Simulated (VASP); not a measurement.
# TiO2 (P4_2/mnm) in VASP: a series of runs, part 2 of 2

VASP 6.6.1.

### 5 Single point, LDA

This run uses another cell than the first one, of 10.39 Å³/atom.

Contents of INCAR:

```
SYSTEM = TiO2
ALGO     = Normal         ! electronic algorithm
EDIFF    = 1E-6           ! SCF threshold, eV
ENCUT    = 600            ! plane-wave cutoff, eV
GGA      = CA             ! functional
GGA_COMPAT= .False.      
ISIF     = 2              ! what is computed and relaxed
ISMEAR   = 1              ! smearing method
LASPH    = .True.         ! aspherical terms in the spheres
LCHARG   = .True.         ! write CHGCAR
LELF     = .True.         ! ELF
LREAL    = .False.        ! projectors in reciprocal space
LVHAR    = .True.       
LWAVE    = .False.        ! write WAVECAR
NBANDS   = 33             ! bands
NELM     = 120            ! most SCF steps
PREC     = Accurate       ! precision mode
SIGMA    = 0.01           ! smearing width, eV
```

Contents of KPOINTS:

```
k-points
0
Gamma
  4 4 6
  0 0 0
```

Contents of POSCAR:

```
TiO2
1.0
    4.5922000000      0.0000000000      0.0000000000
    0.0000000000      4.5922000000      0.0000000000
    0.0000000000      0.0000000000      2.9574000000
Ti O
2 4
Direct
    0.0000000000      0.0000000000      0.0000000000
    0.5000000000      0.5000000000      0.5000000000
    0.3049600000      0.3049600000      0.0000000000
    0.1950400000      0.8049600000      0.5000000000
    0.6950400000      0.6950400000      0.0000000000
    0.8049600000      0.1950400000      0.5000000000
```

Potentials or basis: VASP PAW LDA potentials, release 64 (Ti_sv, O).

Run with:

```sh
> cat potpaw_LDA.64/Ti_sv/POTCAR potpaw_LDA.64/O/POTCAR > POTCAR
> mpirun -np 1 vasp_std > vasp.out
```

OUTCAR:

```text
SYSTEM = TiO2
   EDIFF = 1E-6
   ENCUT = 600
   GGA = CA
   ISIF = 2
   ISMEAR = 1
   LASPH = .True.
   LREAL = .False.
   NELM = 120
   PREC = Accurate

 ion  position               nearest neighbor table
   1  0.000  0.000  0.000-   4 1.95   6 1.95   4 1.95   6 1.95   5 1.98   3 1.98
   2  0.500  0.500  0.500-   3 1.95   5 1.95   3 1.95   5 1.95   4 1.98   6 1.98
   3  0.305  0.305  0.000-   2 1.95   2 1.95   1 1.98
   4  0.195  0.805  0.500-   1 1.95   1 1.95   2 1.98
   5  0.695  0.695  0.000-   2 1.95   2 1.95   1 1.98
   6  0.805  0.195  0.500-   1 1.95   1 1.95   2 1.98

  LATTYP: Found a simple tetragonal cell.
 ALAT       =     4.5922000000
 C/A-ratio  =     0.6440050520

  Lattice vectors:

 A1 = (   4.5922000000,   0.0000000000,   0.0000000000)
 A2 = (   0.0000000000,   4.5922000000,   0.0000000000)
 A3 = (   0.0000000000,   0.0000000000,   2.9574000000)

Analysis of symmetry for initial positions (statically):
=====================================================================
 Subroutine PRICEL returns:
 Original cell was already a primitive cell.

 Routine SETGRP: Setting up the symmetry group for a
 simple tetragonal supercell.

 Subroutine GETGRP returns: Found 16 space group operations
 (whereof  8 operations were pure point group operations)
 out of a pool of 16 trial point group operations.

The static configuration has the point symmetry D_2h.
 The point group associated with its full space group is D_4h.

Analysis of symmetry for dynamics (positions and initial velocities):
=====================================================================
 Subroutine PRICEL returns:
 Original cell was already a primitive cell.

 Routine SETGRP: Setting up the symmetry group for a
 simple tetragonal supercell.

 Subroutine GETGRP returns: Found 16 space group operations
 (whereof  8 operations were pure point group operations)
 out of a pool of 16 trial point group operations.

The dynamic configuration has the point symmetry D_2h.
 The point group associated with its full space group is D_4h.

 Subroutine INISYM returns: Found 16 space group operations
 (whereof  8 operations are pure point group operations),
 and found     1 'primitive' translations

----------------------------------------------------------------------------------------

                                     Primitive cell

  volume of cell :      62.3665

  direct lattice vectors                    reciprocal lattice vectors
     4.592200000  0.000000000  0.000000000     0.217760550  0.000000000  0.000000000
     0.000000000  4.592200000  0.000000000     0.000000000  0.217760550  0.000000000
     0.000000000  0.000000000  2.957400000     0.000000000  0.000000000  0.338134848

  length of vectors
     4.592200000  4.592200000  2.957400000     0.217760550  0.217760550  0.338134848

  position of ions in fractional coordinates (direct lattice)
     0.000000000  0.000000000  0.000000000
     0.500000000  0.500000000  0.500000000
     0.304960000  0.304960000  0.000000000
     0.195040000  0.804960000  0.500000000
[... 34 lines left out ...]
 ===========================================

 Found     24 irreducible k-points:

 Following reciprocal coordinates:
            Coordinates               Weight
  0.000000  0.000000  0.000000      1.000000
  0.250000  0.000000  0.000000      4.000000
  0.500000  0.000000  0.000000      2.000000
  0.250000  0.250000  0.000000      4.000000
  0.500000  0.250000  0.000000      4.000000
  0.500000  0.500000  0.000000      1.000000
[... 16 lines left out ...]
  0.500000  0.250000  0.500000      4.000000
  0.500000  0.500000  0.500000      1.000000
   k-points           NKPTS =     24   k-points in BZ     NKDIM =     24   number of bands    NBANDS=     33
   number of dos      NEDOS =    301   number of ions     NIONS =      6
   total plane-waves  NPLWV =  38400
   dimension x,y,z NGX =    40 NGY =   40 NGZ =   24
   dimension x,y,z NGXF=    80 NGYF=   80 NGZF=   48
   ions per type =               2   4
   NGX,Y,Z   is equivalent  to a cutoff of  14.48, 14.48, 13.49 a.u.
   NGXF,Y,Z  is equivalent  to a cutoff of  28.96, 28.96, 26.98 a.u.
 SYSTEM =  TiO2
   PREC   = accura    normal or accurate (medium, high low for compatibility)
   ISTART =      0    job   : 0-new  1-cont  2-samecut
   ICHARG =      2    charge: 1-file 2-atom 10-const
   ISPIN  =      1    spin polarized calculation?
   LNONCOLLINEAR =      F non collinear calculations
   LSORBIT =      F    spin-orbit coupling
   LASPH  =      T    aspherical Exc in radial PAW
   ENCUT  =  600.0 eV  44.10 Ry    6.64 a.u.   9.17  9.17  5.91*2*pi/ulx,y,z
   NELM   =    120;   NELMIN=  2; NELMDL= -5     # of ELM steps
   EDIFF  = 0.1E-05   stopping-criterion for ELM
   LREAL  =      F    real-space projection
   EDIFFG = 0.1E-04   stopping-criterion for IOM
   NSW    =      0    number of steps for IOM
   IBRION =     -1    ionic relax: 0-MD 1-quasi-New 2-CG
   NFREE  =      0    steps in history (QN), initial steepest desc. (CG)
   ISIF   =      2    stress and relaxation
   ISYM   =      2    0-nonsym 1-usesym 2-fastsym
   POTIM  = 0.5000    time-step for ionic-motion
   TEBEG  =    0.0;   TEEND  =   0.0 temperature during run
   PSTRESS=    0.0 pullay stress
   NELECT =      48.0000    total number of electrons
   NUPDOWN=      -1.0000    fix difference up-down
   EMIN   =  10.00;   EMAX   =-10.00  energy-range for DOS
   EFERMI =   0.00;   METHOD = LEGACY
   ISMEAR =     1;   SIGMA  =   0.01  broadening in eV -4-tet -1-fermi 0-gaus
   EFERMI_NEDOS =   21; number of points for ismear=-14 and -15
   IALGO  =     38    algorithm
   IMIX   =      4    mixing-type and parameters
     AMIX     =   0.40;   BMIX     =  1.00
     AMIX_MAG =   1.60;   BMIX_MAG =  1.00
  volume/ion in A,a.u.               =      10.39        70.15
  Fermi-wavevector in a.u.,A,eV,Ry     =   1.500277  2.835112 30.624403  2.250830
  Thomas-Fermi vector in A             =   2.611798
   LORBIT       =      0    0 simple, 1 ext, 2 COOP (PROOUT), +10 PAW based schemes
   GGA     = CA    functional components
   LHFCALC =     F    Hartree Fock is set to
   AEXX    =    0.0000 exact exchange contribution
   IVDW    =     0    specifies the selected vdW correction
   LEPSILON=     F    determine dielectric tensor
   LRPA    =     F    only Hartree local field effects (RPA)
 non-spin polarized calculation
 Methfessel and Paxton  Order N= 1 SIGMA  =   0.01
  energy-cutoff  :      600.00
  volume of cell :       62.37
 maximum number of plane-waves:      2104
 NGX is ok and might be reduce to    40

 number of electron      47.9999988 magnetization

 Free energy of the ion-electron system (eV)
  ---------------------------------------------------
  ext. energy  EPLUGINS =         0.00000000
  ---------------------------------------------------
  free energy    TOTEN  =       -58.75038317 eV

  energy without entropy =      -58.75038317  energy(sigma->0) =      -58.75038317

 E-fermi :   4.7076     XC(G=0): -11.9971

 val. band max:        4.5631215317   @ k =   0.0000   0.0000   0.0000
 cond. band min:       6.3477195167   @ k =   0.0000   0.0000   0.0000
 fundamental gap:      1.7845979849
 Fermi energy:         4.7075817951

 k-point     1 :       0.0000    0.0000    0.0000
  band No.  band energies     occupation
      1     -51.6159      2.00000
      2     -51.5973      2.00000
      3     -28.3269      2.00000
      4     -28.3269      2.00000
      5     -28.1550      2.00000
      6     -28.1550      2.00000
[... 853 lines left out ...]
     32      10.4927      0.00000
     33      10.6079      0.00000

------------------------ aborting loop because EDIFF is reached ----------------------------------------

  FORCE on cell =-STRESS in cart. coord.  units (eV):
  Direction    XX          YY          ZZ          XY          YZ          ZX
  --------------------------------------------------------------------------------------
  -------------------------------------------------------------------------------------
  Total       -2.4270452     -2.4270452     -3.4651239      0.0000000      0.0000000      0.0000000
  in kB      -62.3500464    -62.3500464    -89.0179702      0.0000000      0.0000000      0.0000000
  external PRESSURE =     -71.2393544 kB  Pullay stress =       0.0000000 kB

 VOLUME and BASIS-vectors are now :
 -----------------------------------------------------------------------------
  energy-cutoff  :      600.00
  volume of cell :       62.37
      direct lattice vectors                 reciprocal lattice vectors
     4.592200000  0.000000000  0.000000000     0.217760550  0.000000000  0.000000000
     0.000000000  4.592200000  0.000000000     0.000000000  0.217760550  0.000000000
     0.000000000  0.000000000  2.957400000     0.000000000  0.000000000  0.338134848

 POSITION                                       TOTAL-FORCE (eV/Angst)
 -----------------------------------------------------------------------------------
      0.00000      0.00000      0.00000         0.000000      0.000000      0.000000
      2.29610      2.29610      1.47870         0.000000      0.000000      0.000000
      1.40044      1.40044      0.00000        -0.000847     -0.000847     -0.000000
      0.89566      3.69654      1.47870         0.000847     -0.000847      0.000000
      3.19176      3.19176      0.00000         0.000847      0.000847      0.000000
      3.69654      0.89566      1.47870        -0.000847      0.000847      0.000000
 -----------------------------------------------------------------------------------
    total drift:                               -0.000000     -0.000000     -0.000000

  FREE ENERGIE OF THE ION-ELECTRON SYSTEM (eV)
  ---------------------------------------------------
  free  energy   TOTEN  =       -58.7503831717 eV

  energy  without entropy=      -58.7503831717  energy(sigma->0) =      -58.75038317
```

Run time: 71 s. Hardware: 1 thread of Intel Xeon 8259CL, shared host; peak memory 0.19 GiB.

Results:

| Quantity | Value |
| --- | --- |
| Free energy | -58.7504 eV |
| Pressure | -7.1 GPa |
| Band gap on the k mesh | 1.78 eV |

Caveat: the cell stands under tension. A hybrid or GW would open this gap; LDA tends to underestimate it.

### 6 Against experiment

Step 2. Against the measured gap of TiO2, 3.03 eV (direct; 1.6 K; quoted in “Shallow Valence Band of Rutile GeO2 and P-type Doping”, 2020, arxiv:2011.08928), the calculated 1.80 eV is off by -1.23 eV. 2 values of this kind are on record in papers (3.03 to 3.05 eV); this one was drawn at random among those near their median. The value is that of LDA on a finite k mesh, which can miss the band edges, without temperature or zero-point motion. Semilocal functionals fall short of measured gaps as a rule.

Step 3. Measured gap of TiO2: 3.03 eV (direct; 1.6 K; quoted in “Shallow Valence Band of Rutile GeO2 and P-type Doping”, 2020, arxiv:2011.08928). This calculation gives 1.80 eV (-1.23 eV). 2 values of this kind are on record in papers (3.03 to 3.05 eV); this one was drawn at random among those near their median. The value is that of LDA on a finite k mesh, which can miss the band edges, without temperature or zero-point motion. Semilocal functionals fall short of measured gaps as a rule.
